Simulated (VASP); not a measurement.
# Al4Co3Ni (P4/mmm) in VASP: relaxation of cell and atoms with PBE

Aim: the relaxation of cell and atoms of Al4Co3Ni with PBE.

Everything below comes from runs of VASP 6.6.1. Logs are shortened: lines on timing, memory, paths and dates and some standing lists are left out, and cuts for length are marked.

## Step 1: The cell of the first run

It takes space group P4/mmm (No. 123, tetragonal). The conventional cell has a = 4.064 Å, b = 4.064 Å, c = 5.700 Å, α = 90.00°, β = 90.00°, γ = 90.00°. Within 3.3 Å of Al (site symmetry 2mm) lie 6 Co at 2.47 to 2.49 Å and 2 Ni at 2.49 Å and 6 Al at 2.82 to 2.88 Å. Co (site symmetry 4/mmm) has 8 Al at 2.47 Å and 6 Co at 2.85 to 2.87 Å within 3.3 Å. Within 3.3 Å of Co (site symmetry 4/mmm) lie 8 Al at 2.49 Å and 2 Co at 2.85 Å and 4 Ni at 2.87 Å. Co (site symmetry 4/mmm) has 8 Al at 2.47 Å and 2 Ni at 2.85 Å and 4 Co at 2.87 Å within 3.3 Å. Within 3.3 Å of Ni (site symmetry 4/mmm) lie 8 Al at 2.49 Å and 6 Co at 2.85 to 2.87 Å.

## Step 2: Relaxation of cell and atoms, PBE, collinear spin, ferromagnetic start

Input file INCAR:

```
SYSTEM = Al4Co3Ni
PREC = Accurate
ENCUT = 600
EDIFF = 1E-7
ISMEAR = 0
SIGMA = 0.1
LREAL = .FALSE.
LASPH = .TRUE.
NELM = 150
ALGO = Normal
ISIF = 3
LWAVE = .FALSE.
LCHARG = .FALSE.
ISPIN = 2
MAGMOM = 0 0 0 0 0.31 0.31 0.31 0
LORBIT = 11
LMAXMIX = 4
GGA = PE
IBRION = 2
NSW = 100
EDIFFG = -0.01
KPAR = 4
```

Input file KPOINTS:

```
regular mesh
0
G
  10 10 8
  0 0 0
```

Input file POSCAR:

```
Al4Co3Ni
1.0
    4.0644420057      0.0000000000      0.0000000000
    0.0000000000      4.0644420057      0.0000000000
    0.0000000000      0.0000000000      5.7002439062
Al Co Ni
4 3 1
Direct
    0.0000000000      0.5000000000      0.7527532379
    0.0000000000      0.5000000000      0.2472467621
    0.5000000000      0.0000000000      0.7527532379
    0.5000000000      0.0000000000      0.2472467621
    0.0000000000      0.0000000000      0.0000000000
    0.0000000000      0.0000000000      0.5000000000
    0.5000000000      0.5000000000      0.0000000000
    0.5000000000      0.5000000000      0.5000000000
```

Potentials or basis: VASP PAW PBE potentials, release 64 (Al, Co, Ni).

Run with:

```sh
cat potpaw_PBE.64/Al/POTCAR potpaw_PBE.64/Co/POTCAR potpaw_PBE.64/Ni/POTCAR > POTCAR
mpirun -np 4 vasp_std > vasp.out
```

OUTCAR:

```text
SYSTEM = Al4Co3Ni
   PREC = Accurate
   ENCUT = 600
   EDIFF = 1E-7
   ISMEAR = 0
   LREAL = .FALSE.
   LASPH = .TRUE.
   NELM = 150
   ISIF = 3
   ISPIN = 2
   LORBIT = 11
   GGA = PE
   IBRION = 2
   NSW = 100
   EDIFFG = -0.01

 ion  position               nearest neighbor table
   1  0.000  0.500  0.753-   5 2.47   7 2.47   5 2.47   7 2.47   6 2.49   6 2.49   8 2.49   8 2.49
                             2 2.82   3 2.87   3 2.87   3 2.87   3 2.87   2 2.88
   2  0.000  0.500  0.247-   5 2.47   7 2.47   5 2.47   7 2.47   6 2.49   6 2.49   8 2.49   8 2.49
                             1 2.82   4 2.87   4 2.87   4 2.87   4 2.87   1 2.88
   3  0.500  0.000  0.753-   5 2.47   7 2.47   7 2.47   5 2.47   6 2.49   8 2.49   8 2.49   6 2.49
                             4 2.82   1 2.87   1 2.87   1 2.87   1 2.87   4 2.88
   4  0.500  0.000  0.247-   5 2.47   7 2.47   7 2.47   5 2.47   6 2.49   8 2.49   8 2.49   6 2.49
                             3 2.82   2 2.87   2 2.87   2 2.87   2 2.87   3 2.88
   5  0.000  0.000  0.000-   1 2.47   2 2.47   3 2.47   4 2.47   1 2.47   2 2.47   3 2.47   4 2.47
                             6 2.85   6 2.85   7 2.87   7 2.87   7 2.87   7 2.87
   6  0.000  0.000  0.500-   1 2.49   2 2.49   3 2.49   4 2.49   1 2.49   2 2.49   3 2.49   4 2.49
                             5 2.85   5 2.85   8 2.87   8 2.87   8 2.87   8 2.87
   7  0.500  0.500  0.000-   1 2.47   2 2.47   3 2.47   4 2.47   3 2.47   4 2.47   1 2.47   2 2.47
                             8 2.85   8 2.85   5 2.87   5 2.87   5 2.87   5 2.87
   8  0.500  0.500  0.500-   1 2.49   2 2.49   3 2.49   4 2.49   3 2.49   4 2.49   1 2.49   2 2.49
                             7 2.85   7 2.85   6 2.87   6 2.87   6 2.87   6 2.87

  LATTYP: Found a simple tetragonal cell.
 ALAT       =     4.0644420057
 C/A-ratio  =     1.4024665374

  Lattice vectors:

 A1 = (   4.0644420057,   0.0000000000,   0.0000000000)
 A2 = (   0.0000000000,   4.0644420057,   0.0000000000)
 A3 = (   0.0000000000,   0.0000000000,   5.7002439062)

Analysis of symmetry for initial positions (statically):
=====================================================================
 Subroutine PRICEL returns:
 Original cell was already a primitive cell.

 Routine SETGRP: Setting up the symmetry group for a
 simple tetragonal supercell.

 Subroutine GETGRP returns: Found 16 space group operations
 (whereof 16 operations were pure point group operations)
 out of a pool of 16 trial point group operations.

The static configuration has the point symmetry D_4h.

Analysis of symmetry for dynamics (positions and initial velocities):
=====================================================================
 Subroutine PRICEL returns:
 Original cell was already a primitive cell.

 Routine SETGRP: Setting up the symmetry group for a
 simple tetragonal supercell.

 Subroutine GETGRP returns: Found 16 space group operations
 (whereof 16 operations were pure point group operations)
 out of a pool of 16 trial point group operations.

The dynamic configuration has the point symmetry D_4h.

Analysis of structural, dynamic, and magnetic symmetry:
=====================================================================
 Subroutine PRICEL returns:
 Original cell was already a primitive cell.

 Routine SETGRP: Setting up the symmetry group for a
 simple tetragonal supercell.

 Subroutine GETGRP returns: Found 16 space group operations
 (whereof 16 operations were pure point group operations)
 out of a pool of 16 trial point group operations.

The overall configuration has the point symmetry D_4h.

 Subroutine INISYM returns: Found 16 space group operations
 (whereof 16 operations are pure point group operations),
 and found     1 'primitive' translations

----------------------------------------------------------------------------------------

                                     Primitive cell

  volume of cell :      94.1663

  direct lattice vectors                    reciprocal lattice vectors
     4.064442006  0.000000000  0.000000000     0.246036233  0.000000000  0.000000000
     0.000000000  4.064442006  0.000000000     0.000000000  0.246036233  0.000000000
     0.000000000  0.000000000  5.700243906     0.000000000  0.000000000  0.175431090

  length of vectors
     4.064442006  4.064442006  5.700243906     0.246036233  0.246036233  0.175431090

  position of ions in fractional coordinates (direct lattice)
     0.000000000  0.500000000  0.752753238
     0.000000000  0.500000000  0.247246762
     0.500000000  0.000000000  0.752753238
     0.500000000  0.000000000  0.247246762
     0.000000000  0.000000000  0.000000000
     0.000000000  0.000000000  0.500000000
     0.500000000  0.500000000  0.000000000
     0.500000000  0.500000000  0.500000000

  ion indices of the primitive-cell ions
   primitive index   ion index
                 1           1
                 2           2
                 3           3
                 4           4
                 5           5
                 6           6
                 7           7
                 8           8

----------------------------------------------------------------------------------------

 KPOINTS: regular mesh

Automatic generation of k-mesh.
 Grid dimensions read from file:
 generate k-points for:   10   10    8

 Generating k-lattice:

  Cartesian coordinates                     Fractional coordinates (reciprocal lattice)
     0.024603623  0.000000000  0.000000000     0.100000000  0.000000000  0.000000000
     0.000000000  0.024603623  0.000000000     0.000000000  0.100000000  0.000000000
     0.000000000  0.000000000  0.021928886     0.000000000  0.000000000  0.125000000

  Length of vectors
     0.024603623  0.024603623  0.021928886

  Shift w.r.t. Gamma in fractional coordinates (k-lattice)
     0.000000000  0.000000000  0.000000000

 Subroutine IBZKPT returns following result:
 ===========================================

 Found    105 irreducible k-points:

 Following reciprocal coordinates:
            Coordinates               Weight
  0.000000  0.000000  0.000000      1.000000
  0.100000  0.000000  0.000000      4.000000
  0.200000  0.000000  0.000000      4.000000
  0.300000  0.000000  0.000000      4.000000
  0.400000  0.000000  0.000000      4.000000
  0.500000  0.000000  0.000000      2.000000
[... 16 lines left out ...]
  0.100000  0.000000  0.125000      8.000000
  0.200000  0.000000  0.125000      8.000000
 [... further k-points ...]
   k-points           NKPTS =    105   k-points in BZ     NKDIM =    105   number of bands    NBANDS=     29
   number of dos      NEDOS =    301   number of ions     NIONS =      8
   total plane-waves  NPLWV =  49152
   dimension x,y,z NGX =    32 NGY =   32 NGZ =   48
   dimension x,y,z NGXF=    64 NGYF=   64 NGZF=   96
   ions per type =               4   3   1
   NGX,Y,Z   is equivalent  to a cutoff of  13.09, 13.09, 14.00 a.u.
   NGXF,Y,Z  is equivalent  to a cutoff of  26.18, 26.18, 28.00 a.u.
 SYSTEM =  Al4Co3Ni
   PREC   = accura    normal or accurate (medium, high low for compatibility)
   ISTART =      0    job   : 0-new  1-cont  2-samecut
   ICHARG =      2    charge: 1-file 2-atom 10-const
   ISPIN  =      2    spin polarized calculation?
   LNONCOLLINEAR =      F non collinear calculations
   LSORBIT =      F    spin-orbit coupling
   LASPH  =      T    aspherical Exc in radial PAW
   ENCUT  =  600.0 eV  44.10 Ry    6.64 a.u.   8.12  8.12 11.38*2*pi/ulx,y,z
   NELM   =    150;   NELMIN=  2; NELMDL= -5     # of ELM steps
   EDIFF  = 0.1E-06   stopping-criterion for ELM
   LREAL  =      F    real-space projection
   EDIFFG = -.1E-01   stopping-criterion for IOM
   NSW    =    100    number of steps for IOM
   IBRION =      2    ionic relax: 0-MD 1-quasi-New 2-CG
   NFREE  =      1    steps in history (QN), initial steepest desc. (CG)
   ISIF   =      3    stress and relaxation
   ISYM   =      2    0-nonsym 1-usesym 2-fastsym
   POTIM  = 0.5000    time-step for ionic-motion
   TEBEG  =    0.0;   TEEND  =   0.0 temperature during run
   PSTRESS=    0.0 pullay stress
   NELECT =      49.0000    total number of electrons
   NUPDOWN=      -1.0000    fix difference up-down
   EMIN   =  10.00;   EMAX   =-10.00  energy-range for DOS
   EFERMI =   0.00;   METHOD = LEGACY
   ISMEAR =     0;   SIGMA  =   0.10  broadening in eV -4-tet -1-fermi 0-gaus
   EFERMI_NEDOS =   21; number of points for ismear=-14 and -15
   IALGO  =     38    algorithm
   IMIX   =      4    mixing-type and parameters
     AMIX     =   0.40;   BMIX     =  1.00
     AMIX_MAG =   1.60;   BMIX_MAG =  1.00
  volume/ion in A,a.u.               =      11.77        79.43
  Fermi-wavevector in a.u.,A,eV,Ry     =   1.316765  2.488326 23.590751  1.733871
  Thomas-Fermi vector in A             =   2.446854
   LORBIT       =     11    0 simple, 1 ext, 2 COOP (PROOUT), +10 PAW based schemes
   GGA     = PE    functional components
   LHFCALC =     F    Hartree Fock is set to
   AEXX    =    0.0000 exact exchange contribution
   IVDW    =     0    specifies the selected vdW correction
   LEPSILON=     F    determine dielectric tensor
   LRPA    =     F    only Hartree local field effects (RPA)
 conjugate gradient relaxation of ions
 spin polarized calculation
 Gauss-broadening in eV      SIGMA  =   0.10
  energy-cutoff  :      600.00
  volume of cell :       94.17
 maximum number of plane-waves:      3176
   NGX = 17   NGY = 17   NGZ = 23

--------------------------------------- Ionic step        1  -------------------------------------------

 number of electron      49.0000015 magnetization       0.9182208

 Free energy of the ion-electron system (eV)
  ---------------------------------------------------
  ext. energy  EPLUGINS =         0.00000000
  ---------------------------------------------------
  free energy    TOTEN  =       -46.39897727 eV

  energy without entropy =      -46.37674519  energy(sigma->0) =      -46.38786123

------------------------ aborting loop because EDIFF is reached ----------------------------------------

  FORCE on cell =-STRESS in cart. coord.  units (eV):
  Direction    XX          YY          ZZ          XY          YZ          ZX
  --------------------------------------------------------------------------------------
  -------------------------------------------------------------------------------------
  Total       -0.2546744     -0.2546744      0.1921223      0.0000000      0.0000000     -0.0000000
  in kB       -4.3331188     -4.3331188      3.2688361      0.0000000      0.0000000     -0.0000000
  external PRESSURE =      -1.7991338 kB  Pullay stress =       0.0000000 kB
[... 321 lines left out ...]
  energy  without entropy=      -46.3796136783  energy(sigma->0) =      -46.39063910

--------------------------------------- Ionic step        9  -------------------------------------------

 number of electron      49.0000004 magnetization       0.9192967

 Free energy of the ion-electron system (eV)
  ---------------------------------------------------
  ext. energy  EPLUGINS =         0.00000000
  ---------------------------------------------------
  free energy    TOTEN  =       -46.40167669 eV

  energy without entropy =      -46.37968608  energy(sigma->0) =      -46.39068139

 E-fermi :  10.3260     XC(G=0): -12.1751

 val. band max:       10.3243564344   @ k =   0.5000   0.4000   0.2500
 cond. band min:      10.3260735693   @ k =   0.4000   0.4000   0.5000
 fundamental gap:      0.0017171349
 Fermi energy:        10.3260404807

 spin component 1

 k-point     1 :       0.0000    0.0000    0.0000
  band No.  band energies     occupation
      1      -0.6961      1.00000
      2       3.4759      1.00000
      3       3.6758      1.00000
      4       5.1146      1.00000
      5       6.3413      1.00000
      6       6.3413      1.00000
[... 757 lines left out ...]
     28      13.0108      0.00000
     29      13.0794      0.00000

 [... further k-points ...]

 spin component 2

 k-point     1 :       0.0000    0.0000    0.0000
  band No.  band energies     occupation
      1      -0.7107      1.00000
      2       3.4549      1.00000
      3       3.6976      1.00000
      4       5.1522      1.00000
      5       6.4073      1.00000
      6       6.4076      1.00000
[... 757 lines left out ...]
     28      13.1429      0.00000
     29      13.1584      0.00000

 [... further k-points ...]

------------------------ aborting loop because EDIFF is reached ----------------------------------------

  FORCE on cell =-STRESS in cart. coord.  units (eV):
  Direction    XX          YY          ZZ          XY          YZ          ZX
  --------------------------------------------------------------------------------------
  -------------------------------------------------------------------------------------
  Total        0.0523774      0.0523774      0.0180353      0.0000000      0.0000000     -0.0000000
  in kB        0.8924834      0.8924834      0.3073127      0.0000000      0.0000000     -0.0000000
  external PRESSURE =       0.6974265 kB  Pullay stress =       0.0000000 kB
[... 23 lines left out ...]
  FREE ENERGIE OF THE ION-ELECTRON SYSTEM (eV)
  ---------------------------------------------------
  free  energy   TOTEN  =       -46.4016766883 eV

  energy  without entropy=      -46.3796860830  energy(sigma->0) =      -46.39068139

 reached required accuracy - stopping structural energy minimisation

 total charge

# of ion       s       p       d       tot
------------------------------------------
    1        0.391   0.422   0.000   0.813
    2        0.391   0.422   0.000   0.813
    3        0.391   0.422   0.000   0.813
    4        0.391   0.422   0.000   0.813
    5        0.431   0.509   7.494   8.435
    6        0.433   0.474   7.506   8.414
    7        0.438   0.491   7.517   8.446
    8        0.474   0.533   8.453   9.460
--------------------------------------------------
tot          3.340   3.696  30.971  38.008

 magnetization (x)

# of ion       s       p       d       tot
------------------------------------------
    1       -0.001  -0.002   0.000  -0.003
    2       -0.001  -0.002   0.000  -0.003
    3       -0.001  -0.002   0.000  -0.003
    4       -0.001  -0.002   0.000  -0.003
    5        0.002  -0.009   0.302   0.295
    6        0.010   0.001   0.426   0.437
    7        0.003  -0.003   0.167   0.166
    8        0.002  -0.006   0.119   0.115
--------------------------------------------------
tot          0.011  -0.025   1.014   1.000
```

Run time: 12 min. Hardware: 4 MPI ranks of Intel Xeon 6975P-C (Granite Rapids), shared host; peak memory 0.67 GiB.

What came out:

```
Free energy                                           : -46.4017 eV
Relaxed volume                                        : 11.75 Å³/atom
Relaxed cell                                          : a = 4.038 Å, b = 4.038 Å, c = 5.767 Å, α = 90.00°, β = 90.00°, γ = 90.00°
Space group after relaxing (to 0.1 Å)                 : P4/mmm (No. 123)
Energy gained by relaxing                             : 0.3 meV/atom
Ionic steps                                           : 9
Pressure after relaxing                               : 0.1 GPa
Largest force after relaxing                          : 0.007 eV/Å
Net moment                                            : 0.92 μB per cell
Site moments                                          : Al -0.00; Co +0.29, +0.44, +0.17; Ni +0.12 μB
Valence electrons inside the program's atomic spheres : Al 0.81; Co 8.44, 8.41, 8.45; Ni 9.46
```

Forces on the atoms (eV/Å):
```
Al   0.000  0.000  0.007
Al   0.000  0.000 -0.007
Al   0.000  0.000  0.007
Al   0.000  0.000 -0.007
Co   0.000  0.000  0.000
Co   0.000  0.000  0.000
Co   0.000  0.000  0.000
Ni   0.000  0.000  0.000
```

The path:
| step | energy change (eV) | largest force (eV/Å) | pressure (GPa) | volume (Å³) |
| --- | --- | --- | --- | --- |
| 1 | 0.0000 | 0.0167 | -0.18 | 94.17 |
| 2 | -0.0008 | 0.0057 | 0.14 | 93.99 |
| 3 | -0.0011 | 0.0034 | 0.43 | 93.83 |
| 4 | -0.0016 | 0.0087 | 0.32 | 93.89 |
| 5 | -0.0024 | 0.0238 | 0.01 | 94.06 |
| 6 | -0.0025 | 0.0300 | -0.12 | 94.13 |
| 7 | -0.0027 | 0.0207 | -0.05 | 94.09 |
| 8 | -0.0027 | 0.0161 | 0.00 | 94.07 |
| 9 | -0.0027 | 0.0066 | 0.07 | 94.03 |

Final structure:
```
CELL_PARAMETERS angstrom
4.03803 0.00000 0.00000
0.00000 4.03803 0.00000
0.00000 0.00000 5.76654
ATOMIC_POSITIONS crystal
Al 0.00000 0.50000 0.75250
Al 0.00000 0.50000 0.24750
Al 0.50000 0.00000 0.75250
Al 0.50000 0.00000 0.24750
Co 0.00000 0.00000 0.00000
Co 0.00000 0.00000 0.50000
Co 0.50000 0.50000 0.00000
Ni 0.50000 0.50000 0.50000
```
